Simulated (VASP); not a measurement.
# Au3S (Pm-3m) in VASP: single point with PBE

Aim: the single point of Au3S with PBE.

Program: VASP 6.6.1. These are calculated values, not measurements. Logs are shortened: lines on timing, memory, paths and dates and some standing lists are left out, and cuts for length are marked.

### 1 The cell of the first run

It takes space group Pm-3m (No. 221, cubic). The conventional cell has a = 4.150 Å, b = 4.150 Å, c = 4.150 Å, α = 90.00°, β = 90.00°, γ = 90.00°. S (site symmetry m-3m) has 12 Au at 2.93 Å within 3.9 Å. Au (site symmetry 4/mmm) has 4 S at 2.93 Å and 8 Au at 2.93 Å within 3.9 Å.

### 2 Single point, PBE

INCAR

```
ALGO = Normal
EDIFF = 1E-6
ENCUT = 500
GGA = PE
GGA_COMPAT = F
ISIF = 2
ISMEAR = 0
LASPH = T
LCHARG = F
LREAL = F
LWAVE = F
NBANDS = 28
NELM = 120
PREC = Accurate
SIGMA = 0.1
```

KPOINTS

```
k-points
0
Gamma
  12 12 12
```

POSCAR

```
Au3S
1.0
    4.1504313247      0.0000000000      0.0000000000
    0.0000000000      4.1504313247      0.0000000000
    0.0000000000      0.0000000000      4.1504313247
S Au
1 3
Direct
    0.0000000000      0.0000000000      0.0000000000
    0.0000000000      0.5000000000      0.5000000000
    0.5000000000      0.0000000000      0.5000000000
    0.5000000000      0.5000000000      0.0000000000
```

Potentials or basis: VASP PAW PBE potentials, release 64 (S, Au).

Launch:

```console
$ cat potpaw_PBE.64/S/POTCAR potpaw_PBE.64/Au/POTCAR > POTCAR
$ mpirun -np 1 vasp_std > vasp.out
```

OUTCAR:

```text
EDIFF = 1E-6
   ENCUT = 500
   GGA = PE
   ISIF = 2
   ISMEAR = 0
   LASPH = T
   LREAL = F
   NELM = 120
   PREC = Accurate

 ion  position               nearest neighbor table
   1  0.000  0.000  0.000-   2 2.93   3 2.93   4 2.93   2 2.93   3 2.93   2 2.93   4 2.93   2 2.93
                             3 2.93   4 2.93   3 2.93   4 2.93
   2  0.000  0.500  0.500-   1 2.93   3 2.93   4 2.93   1 2.93   4 2.93   1 2.93   3 2.93   1 2.93
                             3 2.93   4 2.93   4 2.93   3 2.93
   3  0.500  0.000  0.500-   1 2.93   2 2.93   4 2.93   1 2.93   4 2.93   2 2.93   4 2.93   4 2.93
                             1 2.93   2 2.93   1 2.93   2 2.93
   4  0.500  0.500  0.000-   1 2.93   2 2.93   3 2.93   2 2.93   3 2.93   1 2.93   3 2.93   3 2.93
                             1 2.93   2 2.93   2 2.93   1 2.93

  LATTYP: Found a simple cubic cell.
 ALAT       =     4.1504313247

  Lattice vectors:

 A1 = (   4.1504313247,   0.0000000000,   0.0000000000)
 A2 = (   0.0000000000,   4.1504313247,   0.0000000000)
 A3 = (   0.0000000000,   0.0000000000,   4.1504313247)

Analysis of symmetry for initial positions (statically):
=====================================================================
 Subroutine PRICEL returns:
 Original cell was already a primitive cell.

 Routine SETGRP: Setting up the symmetry group for a
 simple cubic supercell.

 Subroutine GETGRP returns: Found 48 space group operations
 (whereof 48 operations were pure point group operations)
 out of a pool of 48 trial point group operations.

The static configuration has the point symmetry O_h .

Analysis of symmetry for dynamics (positions and initial velocities):
=====================================================================
 Subroutine PRICEL returns:
 Original cell was already a primitive cell.

 Routine SETGRP: Setting up the symmetry group for a
 simple cubic supercell.

 Subroutine GETGRP returns: Found 48 space group operations
 (whereof 48 operations were pure point group operations)
 out of a pool of 48 trial point group operations.

The dynamic configuration has the point symmetry O_h .

 Subroutine INISYM returns: Found 48 space group operations
 (whereof 48 operations are pure point group operations),
 and found     1 'primitive' translations

----------------------------------------------------------------------------------------

                                     Primitive cell

  volume of cell :      71.4957

  direct lattice vectors                    reciprocal lattice vectors
     4.150431325  0.000000000  0.000000000     0.240938814  0.000000000  0.000000000
     0.000000000  4.150431325  0.000000000     0.000000000  0.240938814  0.000000000
     0.000000000  0.000000000  4.150431325     0.000000000  0.000000000  0.240938814

  length of vectors
     4.150431325  4.150431325  4.150431325     0.240938814  0.240938814  0.240938814

  position of ions in fractional coordinates (direct lattice)
     0.000000000  0.000000000  0.000000000
     0.000000000  0.500000000  0.500000000
     0.500000000  0.000000000  0.500000000
     0.500000000  0.500000000  0.000000000

  ion indices of the primitive-cell ions
   primitive index   ion index
                 1           1
                 2           2
                 3           3
                 4           4

----------------------------------------------------------------------------------------

 KPOINTS: k-points

Automatic generation of k-mesh.
 Grid dimensions read from file:
 generate k-points for:   12   12   12

 Generating k-lattice:

  Cartesian coordinates                     Fractional coordinates (reciprocal lattice)
     0.020078234  0.000000000  0.000000000     0.083333333  0.000000000  0.000000000
     0.000000000  0.020078234  0.000000000     0.000000000  0.083333333  0.000000000
     0.000000000  0.000000000  0.020078234     0.000000000  0.000000000  0.083333333

  Length of vectors
     0.020078234  0.020078234  0.020078234

  Shift w.r.t. Gamma in fractional coordinates (k-lattice)
     0.000000000  0.000000000  0.000000000

 Subroutine IBZKPT returns following result:
 ===========================================

 Found     84 irreducible k-points:

 Following reciprocal coordinates:
            Coordinates               Weight
  0.000000  0.000000  0.000000      1.000000
  0.083333  0.000000  0.000000      6.000000
  0.166667  0.000000  0.000000      6.000000
  0.250000  0.000000  0.000000      6.000000
  0.333333  0.000000  0.000000      6.000000
  0.416667  0.000000  0.000000      6.000000
[... 16 lines left out ...]
  0.333333  0.333333  0.000000     12.000000
  0.416667  0.333333  0.000000     24.000000
 [... further k-points ...]
   k-points           NKPTS =     84   k-points in BZ     NKDIM =     84   number of bands    NBANDS=     28
   number of dos      NEDOS =    301   number of ions     NIONS =      4
   total plane-waves  NPLWV =  27000
   dimension x,y,z NGX =    30 NGY =   30 NGZ =   30
   dimension x,y,z NGXF=    60 NGYF=   60 NGZF=   60
   ions per type =               1   3
   NGX,Y,Z   is equivalent  to a cutoff of  12.02, 12.02, 12.02 a.u.
   NGXF,Y,Z  is equivalent  to a cutoff of  24.03, 24.03, 24.03 a.u.
 SYSTEM =  unknown system
   PREC   = accura    normal or accurate (medium, high low for compatibility)
   ISTART =      0    job   : 0-new  1-cont  2-samecut
   ICHARG =      2    charge: 1-file 2-atom 10-const
   ISPIN  =      1    spin polarized calculation?
   LNONCOLLINEAR =      F non collinear calculations
   LSORBIT =      F    spin-orbit coupling
   LASPH  =      T    aspherical Exc in radial PAW
   ENCUT  =  500.0 eV  36.75 Ry    6.06 a.u.   7.57  7.57  7.57*2*pi/ulx,y,z
   NELM   =    120;   NELMIN=  2; NELMDL= -5     # of ELM steps
   EDIFF  = 0.1E-05   stopping-criterion for ELM
   LREAL  =      F    real-space projection
   EDIFFG = 0.1E-04   stopping-criterion for IOM
   NSW    =      0    number of steps for IOM
   IBRION =     -1    ionic relax: 0-MD 1-quasi-New 2-CG
   NFREE  =      0    steps in history (QN), initial steepest desc. (CG)
   ISIF   =      2    stress and relaxation
   ISYM   =      2    0-nonsym 1-usesym 2-fastsym
   POTIM  = 0.5000    time-step for ionic-motion
   TEBEG  =    0.0;   TEEND  =   0.0 temperature during run
   PSTRESS=    0.0 pullay stress
   NELECT =      39.0000    total number of electrons
   NUPDOWN=      -1.0000    fix difference up-down
   EMIN   =  10.00;   EMAX   =-10.00  energy-range for DOS
   EFERMI =   0.00;   METHOD = LEGACY
   ISMEAR =     0;   SIGMA  =   0.10  broadening in eV -4-tet -1-fermi 0-gaus
   EFERMI_NEDOS =   21; number of points for ismear=-14 and -15
   IALGO  =     38    algorithm
   IMIX   =      4    mixing-type and parameters
     AMIX     =   0.40;   BMIX     =  1.00
     AMIX_MAG =   1.60;   BMIX_MAG =  1.00
  volume/ion in A,a.u.               =      17.87       120.62
  Fermi-wavevector in a.u.,A,eV,Ry     =   1.337631  2.527757 24.344331  1.789258
  Thomas-Fermi vector in A             =   2.466165
   LORBIT       =      0    0 simple, 1 ext, 2 COOP (PROOUT), +10 PAW based schemes
   GGA     = PE    functional components
   LHFCALC =     F    Hartree Fock is set to
   AEXX    =    0.0000 exact exchange contribution
   IVDW    =     0    specifies the selected vdW correction
   LEPSILON=     F    determine dielectric tensor
   LRPA    =     F    only Hartree local field effects (RPA)
 non-spin polarized calculation
 Gauss-broadening in eV      SIGMA  =   0.10
  energy-cutoff  :      500.00
  volume of cell :       71.50
 maximum number of plane-waves:      1856
   NGX = 15   NGY = 15   NGZ = 15

 number of electron      38.9999998 magnetization

 Free energy of the ion-electron system (eV)
  ---------------------------------------------------
  ext. energy  EPLUGINS =         0.00000000
  ---------------------------------------------------
  free energy    TOTEN  =       -12.46039545 eV

  energy without entropy =      -12.45299884  energy(sigma->0) =      -12.45669715

 E-fermi :   7.8662     XC(G=0): -11.9622

 val. band max:        7.8520511962   @ k =   0.3333   0.3333   0.0833
 cond. band min:       7.8705446565   @ k =   0.5000   0.4167   0.0833
 fundamental gap:      0.0184934603
 Fermi energy:         7.8661626440

 k-point     1 :       0.0000    0.0000    0.0000
  band No.  band energies     occupation
      1      -5.7152      2.00000
      2       0.7761      2.00000
      3       2.4537      2.00000
      4       2.4537      2.00000
      5       2.4537      2.00000
      6       2.6326      2.00000
[... 20 lines left out ...]
     27      18.5213      0.00000
     28      18.5213      0.00000

 k-point     2 :       0.0833    0.0000    0.0000
  band No.  band energies     occupation
      1      -5.6852      2.00000
      2       0.8108      2.00000
      3       2.4681      2.00000
      4       2.4681      2.00000
      5       2.4700      2.00000
      6       2.5576      2.00000
[... 20 lines left out ...]
     27      18.2173      0.00000
     28      18.2173      0.00000

 k-point     3 :       0.1667    0.0000    0.0000
  band No.  band energies     occupation
      1      -5.6007      2.00000
      2       0.8860      2.00000
      3       2.3008      2.00000
      4       2.5037      2.00000
      5       2.5037      2.00000
      6       2.5160      2.00000
[... 20 lines left out ...]
     27      17.7736      0.00000
     28      17.7736      0.00000

 k-point     4 :       0.2500    0.0000    0.0000
  band No.  band energies     occupation
      1      -5.4780      2.00000
      2       0.8832      2.00000
      3       2.0380      2.00000
      4       2.5391      2.00000
      5       2.5391      2.00000
      6       2.5835      2.00000
[... 578 lines left out ...]
     27      17.5423      0.00000
     28      17.9155      0.00000

 k-point    23 :       0.3333    0.3333    0.0000
  band No.  band energies     occupation
      1      -5.1192      2.00000
      2       1.0966      2.00000
      3       1.8276      2.00000
      4       2.3299      2.00000
      5       2.6671      2.00000
      6       3.1435      2.00000
[... 20 lines left out ...]
     27      17.9286      0.00000
     28      18.0516      0.00000

 k-point    24 :       0.4167    0.3333    0.0000
  band No.  band energies     occupation
      1      -5.0592      2.00000
      2       1.1308      2.00000
      3       1.7332      2.00000
      4       2.2970      2.00000
      5       2.8411      2.00000
      6       3.1323      2.00000
[... 20 lines left out ...]
     27      17.8993      0.00000
     28      18.2697      0.00000

 [... further k-points ...]
[... 5 lines left out ...]
  --------------------------------------------------------------------------------------
  -------------------------------------------------------------------------------------
  Total       -0.0968762     -0.0968762     -0.0968762      0.0000000      0.0000000      0.0000000
  in kB       -2.1709406     -2.1709406     -2.1709406      0.0000000      0.0000000      0.0000000
  external PRESSURE =      -2.1709406 kB  Pullay stress =       0.0000000 kB

 VOLUME and BASIS-vectors are now :
 -----------------------------------------------------------------------------
  energy-cutoff  :      500.00
  volume of cell :       71.50
      direct lattice vectors                 reciprocal lattice vectors
     4.150431325  0.000000000  0.000000000     0.240938814  0.000000000  0.000000000
     0.000000000  4.150431325  0.000000000     0.000000000  0.240938814  0.000000000
     0.000000000  0.000000000  4.150431325     0.000000000  0.000000000  0.240938814

 POSITION                                       TOTAL-FORCE (eV/Angst)
 -----------------------------------------------------------------------------------
      0.00000      0.00000      0.00000         0.000000      0.000000      0.000000
      0.00000      2.07522      2.07522         0.000000      0.000000      0.000000
      2.07522      0.00000      2.07522         0.000000      0.000000      0.000000
      2.07522      2.07522      0.00000         0.000000      0.000000      0.000000
 -----------------------------------------------------------------------------------
    total drift:                                0.000000      0.000000     -0.000000

  FREE ENERGIE OF THE ION-ELECTRON SYSTEM (eV)
  ---------------------------------------------------
  free  energy   TOTEN  =       -12.4603954532 eV

  energy  without entropy=      -12.4529988433  energy(sigma->0) =      -12.45669715
```

Run time: 2.1 min. Hardware: 1 thread of Intel Xeon (Emerald Rapids), shared host; peak memory 0.26 GiB.

What came out:

```yaml
Free_energy: -12.4604 eV
Pressure: -0.2 GPa
Band_gap_on_the_k_mesh: zero (an odd number of electrons rules out a gap without spin polarisation)
```

Caveat: spin-orbit coupling is left out, which moves the levels of the heavy elements.
